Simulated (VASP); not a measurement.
SrSnTe2: single point with PBE

The system is SrSnTe2.

```
Sn Te Sr
1.0
     4.53320    0.00000    0.00000
     0.00000    4.53320    0.00000
     0.00000    0.00000   13.07119
Sn Te Sr
2 4 2
Cartesian
  0.0000 0.0000 0.0104
  2.2666 2.2666 3.1951
  2.2666 2.2666 0.0423
  0.0000 0.0000 3.1631
  2.2666 2.2666 6.4481
  0.0000 0.0000 9.8286
  0.0000 0.0000 6.4741
  2.2666 2.2666 9.8026
```

```
Program             : VASP 6.6.1
Task                : single point
Functional          : PBE
Potentials or basis : VASP PAW PBE potentials, release 64 (Sn_d, Te, Sr_sv)
Cutoff              : 400 eV
k mesh              : 6 × 6 × 2
Occupations         : gaussian, width 0.03 eV
Spin                : no spin polarisation
```

The pressure is 2.5 GPa, the largest force is 0.010 eV/Å and the band gap on the k mesh is 1.06 eV.

Forces in eV/Å, atoms in the order of the input:
```
Sn   0.000  0.000  0.000
Sn   0.000  0.000  0.000
Te   0.000  0.000  0.006
Te   0.000  0.000 -0.006
Te   0.000  0.000 -0.007
Te   0.000  0.000  0.007
Sr   0.000  0.000  0.010
Sr   0.000  0.000 -0.010
```

Stress tensor (GPa, compression positive):
```
2.89 0.00 0.00
0.00 2.89 0.00
0.00 0.00 1.71
```

Levels at points of the mesh, in eV from the valence-band top:
```tsv
k point	band 32	band 33	band 34	band 35	band 36	band 37	band 38	band 39	band 40	band 41
(0.00, 0.00, 0.00)	-1.06	-1.06	-0.93	-0.65	-0.65	1.22	1.92	2.63	3.32	3.32
(0.50, 0.00, 0.00)	-1.50	-1.18	-1.18	-0.08	-0.08	1.09	1.09	1.21	1.21	2.33
(0.50, 0.50, 0.00)	-2.32	-1.66	-1.66	-1.27	-1.27	1.54	1.54	3.06	3.06	3.84
(0.00, 0.00, 0.50)	-1.01	-1.01	-0.71	-0.71	-0.48	1.23	1.75	1.89	3.04	3.42
(0.50, 0.00, 0.50)	-1.47	-1.18	-1.18	0.00	0.00	1.06	1.06	1.20	1.20	2.05
(0.50, 0.50, 0.50)	-2.27	-1.75	-1.75	-0.80	-0.80	1.84	1.84	2.37	2.37	3.02
```

Wall time 7.5 min on 1 thread of Intel Xeon 8481C (shared host), peak memory 0.37 GiB.

Caveat: spin-orbit coupling is left out, which moves the levels of the heavy elements. A k mesh can miss the band edges.
